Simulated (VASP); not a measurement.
# Mn3GaC (Pm-3m) in VASP: single point with LDA

Aim: the single point of Mn3GaC with LDA.

Program: VASP 6.6.1. These are calculated values, not measurements. Logs are shortened: lines on timing, memory, paths and dates and some standing lists are left out, and cuts for length are marked.

## Step 1: The cell of the first run

Symmetry: Pm-3m, No. 221, cubic system. Conventional cell: a = 3.896 Å, b = 3.896 Å, c = 3.896 Å, α = 90.00°, β = 90.00°, γ = 90.00°. Within 2.6 Å of Mn (site symmetry 4/mmm) lie 2 C at 1.95 Å. Ga (site symmetry m-3m) has 12 Mn at 2.75 Å and 8 C at 3.37 Å within 3.6 Å. C (site symmetry m-3m) has 6 Mn at 1.95 Å within 2.6 Å.

## Step 2: Single point, LDA, collinear spin, ferromagnetic start

INCAR

```
PREC     = Accurate       # precision mode
ENCUT    = 600            # plane-wave cutoff, eV
EDIFF    = 1E-6           # SCF threshold, eV
ISMEAR   = -1             # smearing method
SIGMA    = 0.1            # smearing width, eV
LREAL    = F              # projectors in reciprocal space
LASPH    = T              # aspherical terms in the spheres
NELM     = 200            # most SCF steps
ALGO     = Normal         # electronic algorithm
ISIF     = 2              # what is computed and relaxed
LWAVE    = F              # write WAVECAR
LCHARG   = F              # write CHGCAR
ISPIN    = 2              # spin polarisation
MAGMOM   = 5.2 5.2 5.2 0 0 # initial moments
LORBIT   = 11             # projections on sites
LMAXMIX  = 4              # l up to which the mixer works
NBANDS   = 40             # bands
GGA_COMPAT= F
```

KPOINTS

```
Automatic mesh
0
Gamma
  6 6 6
```

POSCAR

```
Mn3GaC
1.0
    3.8960000000      0.0000000000      0.0000000000
    0.0000000000      3.8960000000      0.0000000000
    0.0000000000      0.0000000000      3.8960000000
Mn Ga C
3 1 1
Direct
    0.0000000000      0.5000000000      0.5000000000
    0.5000000000      0.0000000000      0.5000000000
    0.5000000000      0.5000000000      0.0000000000
    0.0000000000      0.0000000000      0.0000000000
    0.5000000000      0.5000000000      0.5000000000
```

Potentials or basis: VASP PAW LDA potentials, release 64 (Mn_pv, Ga_d, C).

Run with:

```console
$ cat potpaw_LDA.64/Mn_pv/POTCAR potpaw_LDA.64/Ga_d/POTCAR potpaw_LDA.64/C/POTCAR > POTCAR
$ mpirun -np 1 vasp_std > vasp.out
```

OUTCAR:

```text
PREC = Accurate
   ENCUT = 600
   EDIFF = 1E-6
   ISMEAR = -1
   LREAL = F
   LASPH = T
   NELM = 200
   ISIF = 2
   ISPIN = 2
   LORBIT = 11

 ion  position               nearest neighbor table
   1  0.000  0.500  0.500-   5 1.95   5 1.95   4 2.75   2 2.75   3 2.75   4 2.75   2 2.75   4 2.75
                             4 2.75   2 2.75   3 2.75   3 2.75   3 2.75   2 2.75
   2  0.500  0.000  0.500-   5 1.95   5 1.95   4 2.75   1 2.75   3 2.75   4 2.75   1 2.75   3 2.75
                             3 2.75   3 2.75   1 2.75   4 2.75   4 2.75   1 2.75
   3  0.500  0.500  0.000-   5 1.95   5 1.95   4 2.75   1 2.75   1 2.75   2 2.75   2 2.75   2 2.75
                             4 2.75   2 2.75   1 2.75   4 2.75   1 2.75   4 2.75
   4  0.000  0.000  0.000-   1 2.75   2 2.75   3 2.75   1 2.75   2 2.75   1 2.75   3 2.75   1 2.75
                             2 2.75   3 2.75   2 2.75   3 2.75
   5  0.500  0.500  0.500-   1 1.95   2 1.95   3 1.95   3 1.95   2 1.95   1 1.95

  LATTYP: Found a simple cubic cell.
 ALAT       =     3.8960000000

  Lattice vectors:

 A1 = (   3.8960000000,   0.0000000000,   0.0000000000)
 A2 = (   0.0000000000,   3.8960000000,   0.0000000000)
 A3 = (   0.0000000000,   0.0000000000,   3.8960000000)

Analysis of symmetry for initial positions (statically):
=====================================================================
 Subroutine PRICEL returns:
 Original cell was already a primitive cell.

 Routine SETGRP: Setting up the symmetry group for a
 simple cubic supercell.

 Subroutine GETGRP returns: Found 48 space group operations
 (whereof 48 operations were pure point group operations)
 out of a pool of 48 trial point group operations.

The static configuration has the point symmetry O_h .

Analysis of symmetry for dynamics (positions and initial velocities):
=====================================================================
 Subroutine PRICEL returns:
 Original cell was already a primitive cell.

 Routine SETGRP: Setting up the symmetry group for a
 simple cubic supercell.

 Subroutine GETGRP returns: Found 48 space group operations
 (whereof 48 operations were pure point group operations)
 out of a pool of 48 trial point group operations.

The dynamic configuration has the point symmetry O_h .

Analysis of structural, dynamic, and magnetic symmetry:
=====================================================================
 Subroutine PRICEL returns:
 Original cell was already a primitive cell.

 Routine SETGRP: Setting up the symmetry group for a
 simple cubic supercell.

 Subroutine GETGRP returns: Found 48 space group operations
 (whereof 48 operations were pure point group operations)
 out of a pool of 48 trial point group operations.

The overall configuration has the point symmetry O_h .

 Subroutine INISYM returns: Found 48 space group operations
 (whereof 48 operations are pure point group operations),
 and found     1 'primitive' translations

----------------------------------------------------------------------------------------

                                     Primitive cell

  volume of cell :      59.1367

  direct lattice vectors                    reciprocal lattice vectors
     3.896000000  0.000000000  0.000000000     0.256673511  0.000000000  0.000000000
     0.000000000  3.896000000  0.000000000     0.000000000  0.256673511  0.000000000
     0.000000000  0.000000000  3.896000000     0.000000000  0.000000000  0.256673511

  length of vectors
     3.896000000  3.896000000  3.896000000     0.256673511  0.256673511  0.256673511

  position of ions in fractional coordinates (direct lattice)
     0.000000000  0.500000000  0.500000000
     0.500000000  0.000000000  0.500000000
     0.500000000  0.500000000  0.000000000
     0.000000000  0.000000000  0.000000000
     0.500000000  0.500000000  0.500000000

  ion indices of the primitive-cell ions
   primitive index   ion index
                 1           1
                 2           2
                 3           3
                 4           4
                 5           5

----------------------------------------------------------------------------------------

 KPOINTS: Automatic mesh
[... 28 lines left out ...]
  0.500000  0.000000  0.000000      3.000000
  0.166667  0.166667  0.000000     12.000000
  0.333333  0.166667  0.000000     24.000000
[... 12 lines left out ...]
  0.500000  0.500000  0.333333      6.000000
  0.500000  0.500000  0.500000      1.000000
   k-points           NKPTS =     20   k-points in BZ     NKDIM =     20   number of bands    NBANDS=     40
   number of dos      NEDOS =    301   number of ions     NIONS =      5
   total plane-waves  NPLWV =  32768
   dimension x,y,z NGX =    32 NGY =   32 NGZ =   32
   dimension x,y,z NGXF=    64 NGYF=   64 NGZF=   64
   ions per type =               3   1   1
   NGX,Y,Z   is equivalent  to a cutoff of  13.65, 13.65, 13.65 a.u.
   NGXF,Y,Z  is equivalent  to a cutoff of  27.31, 27.31, 27.31 a.u.
 SYSTEM =  unknown system
   PREC   = accura    normal or accurate (medium, high low for compatibility)
   ISTART =      0    job   : 0-new  1-cont  2-samecut
   ICHARG =      2    charge: 1-file 2-atom 10-const
   ISPIN  =      2    spin polarized calculation?
   LNONCOLLINEAR =      F non collinear calculations
   LSORBIT =      F    spin-orbit coupling
   LASPH  =      T    aspherical Exc in radial PAW
   ENCUT  =  600.0 eV  44.10 Ry    6.64 a.u.   7.78  7.78  7.78*2*pi/ulx,y,z
   NELM   =    200;   NELMIN=  2; NELMDL= -5     # of ELM steps
   EDIFF  = 0.1E-05   stopping-criterion for ELM
   LREAL  =      F    real-space projection
   EDIFFG = 0.1E-04   stopping-criterion for IOM
   NSW    =      0    number of steps for IOM
   IBRION =     -1    ionic relax: 0-MD 1-quasi-New 2-CG
   NFREE  =      0    steps in history (QN), initial steepest desc. (CG)
   ISIF   =      2    stress and relaxation
   ISYM   =      2    0-nonsym 1-usesym 2-fastsym
   POTIM  = 0.5000    time-step for ionic-motion
   TEBEG  =    0.0;   TEEND  =   0.0 temperature during run
   PSTRESS=    0.0 pullay stress
   NELECT =      56.0000    total number of electrons
   NUPDOWN=      -1.0000    fix difference up-down
   EMIN   =  10.00;   EMAX   =-10.00  energy-range for DOS
   EFERMI =   0.00;   METHOD = LEGACY
   ISMEAR =    -1;   SIGMA  =   0.10  broadening in eV -4-tet -1-fermi 0-gaus
   EFERMI_NEDOS =   21; number of points for ismear=-14 and -15
   IALGO  =     38    algorithm
   IMIX   =      4    mixing-type and parameters
     AMIX     =   0.40;   BMIX     =  1.00
     AMIX_MAG =   1.60;   BMIX_MAG =  1.00
  volume/ion in A,a.u.               =      11.83        79.81
  Fermi-wavevector in a.u.,A,eV,Ry     =   1.607627  3.037974 35.163764  2.584464
  Thomas-Fermi vector in A             =   2.703625
   LORBIT       =     11    0 simple, 1 ext, 2 COOP (PROOUT), +10 PAW based schemes
   GGA     = CA    functional components
   LHFCALC =     F    Hartree Fock is set to
   AEXX    =    0.0000 exact exchange contribution
   IVDW    =     0    specifies the selected vdW correction
   LEPSILON=     F    determine dielectric tensor
   LRPA    =     F    only Hartree local field effects (RPA)
 spin polarized calculation
  energy-cutoff  :      600.00
  volume of cell :       59.14
 maximum number of plane-waves:      2008
 NGX is ok and might be reduce to    32

 number of electron      56.0000000 magnetization      15.6000000

 number of electron      55.9999964 magnetization       4.2741008

 Free energy of the ion-electron system (eV)
  ---------------------------------------------------
  ext. energy  EPLUGINS =         0.00000000
  ---------------------------------------------------
  free energy    TOTEN  =       -44.20566381 eV

  energy without entropy =      -44.03841702  energy(sigma->0) =      -44.12204042

 E-fermi :   8.0523     XC(G=0): -13.0868

 val. band max:        8.0476827946   @ k =   0.5000   0.5000   0.1667
 cond. band min:       8.0614955728   @ k =   0.5000   0.3333   0.1667
 fundamental gap:      0.0138127782
 Fermi energy:         8.0522581096

 spin component 1

 k-point     1 :       0.0000    0.0000    0.0000
  band No.  band energies     occupation
      1     -40.2727      1.00000
      2     -40.2727      1.00000
      3     -40.2727      1.00000
      4     -40.0914      1.00000
      5     -40.0914      1.00000
      6     -40.0914      1.00000
[... 849 lines left out ...]
     39      18.4239      0.00000
     40      18.4239      0.00000
 Fermi energy:         8.0522581096

 spin component 2

 k-point     1 :       0.0000    0.0000    0.0000
  band No.  band energies     occupation
      1     -39.0498      1.00000
      2     -39.0498      1.00000
      3     -39.0498      1.00000
      4     -38.5353      1.00000
      5     -38.5353      1.00000
      6     -38.5353      1.00000
[... 849 lines left out ...]
     39      18.8206      0.00000
     40      18.8206      0.00000

------------------------ aborting loop because EDIFF is reached ----------------------------------------

  FORCE on cell =-STRESS in cart. coord.  units (eV):
  Direction    XX          YY          ZZ          XY          YZ          ZX
  --------------------------------------------------------------------------------------
  -------------------------------------------------------------------------------------
  Total       -9.2180406     -9.2180406     -9.2180406     -0.0000000     -0.0000000     -0.0000000
  in kB     -249.7424425   -249.7424425   -249.7424425     -0.0000000     -0.0000000     -0.0000000
  external PRESSURE =    -249.7424425 kB  Pullay stress =       0.0000000 kB

 VOLUME and BASIS-vectors are now :
 -----------------------------------------------------------------------------
  energy-cutoff  :      600.00
  volume of cell :       59.14
      direct lattice vectors                 reciprocal lattice vectors
     3.896000000  0.000000000  0.000000000     0.256673511  0.000000000  0.000000000
     0.000000000  3.896000000  0.000000000     0.000000000  0.256673511  0.000000000
     0.000000000  0.000000000  3.896000000     0.000000000  0.000000000  0.256673511

 POSITION                                       TOTAL-FORCE (eV/Angst)
 -----------------------------------------------------------------------------------
      0.00000      1.94800      1.94800         0.000000      0.000000      0.000000
      1.94800      0.00000      1.94800         0.000000      0.000000      0.000000
      1.94800      1.94800      0.00000         0.000000      0.000000      0.000000
      0.00000      0.00000      0.00000         0.000000      0.000000      0.000000
      1.94800      1.94800      1.94800         0.000000      0.000000      0.000000
 -----------------------------------------------------------------------------------
    total drift:                                0.000000     -0.000000     -0.000000

  FREE ENERGIE OF THE ION-ELECTRON SYSTEM (eV)
  ---------------------------------------------------
  free  energy   TOTEN  =       -44.2056638059 eV

  energy  without entropy=      -44.0384170250  energy(sigma->0) =      -44.12204042

 total charge

# of ion       s       p       d       tot
------------------------------------------
    1        0.307   6.340   5.198  11.844
    2        0.307   6.340   5.198  11.844
    3        0.307   6.340   5.198  11.844
    4        0.865   0.766   9.989  11.620
    5        0.884   1.564   0.000   2.448
--------------------------------------------------
tot          2.668  21.350  25.583  49.601

 magnetization (x)

# of ion       s       p       d       tot
------------------------------------------
    1        0.002   0.002   1.453   1.458
    2        0.002   0.002   1.453   1.458
    3        0.002   0.002   1.453   1.458
    4       -0.021  -0.065   0.012  -0.074
    5       -0.011  -0.086   0.000  -0.097
--------------------------------------------------
tot         -0.026  -0.144   4.372   4.201
```

Wall time 72 s (1 thread of Intel Xeon 8481C, shared host); peak memory 0.22 GiB.

What came out:

```yaml
Free_energy: -44.2057 eV
Pressure: -25.0 GPa
Net_moment: 4.27 μB per cell
Site_moments: Mn +1.46; Ga -0.07; C -0.10 μB
Valence_electrons_inside_the_program's_atomic_spheres: Mn 11.84; Ga 11.62; C 2.45
```

Levels at points of the mesh, in eV from the Fermi level:
Spin up:
```
           k point  band 28  band 29  band 30  band 31  band 32  band 33
(0.00, 0.00, 0.00)    -0.63    -0.63     0.38     0.48     0.48     0.48
(0.50, 0.00, 0.00)    -0.85    -0.70    -0.32     0.48     1.24     1.24
(0.50, 0.50, 0.00)    -0.76    -0.54    -0.53    -0.27     0.90     0.90
(0.50, 0.50, 0.50)    -1.58    -0.58    -0.58     0.33     0.33     0.33
```
Spin down:
```
           k point  band 23  band 24  band 25  band 26  band 27  band 28  band 29  band 30
(0.00, 0.00, 0.00)    -1.88    -1.88     0.60     0.60     0.63     0.63     0.63     1.67
(0.50, 0.00, 0.00)    -1.87    -0.79    -0.13     0.28     0.42     0.42     0.51     0.95
(0.50, 0.50, 0.00)    -0.75    -0.75    -0.43    -0.43     0.26     0.41     0.58     1.10
(0.50, 0.50, 0.50)    -0.63    -0.63    -0.63    -0.47    -0.47    -0.47     1.04     1.04
```

Caveat: the cell stands under tension.
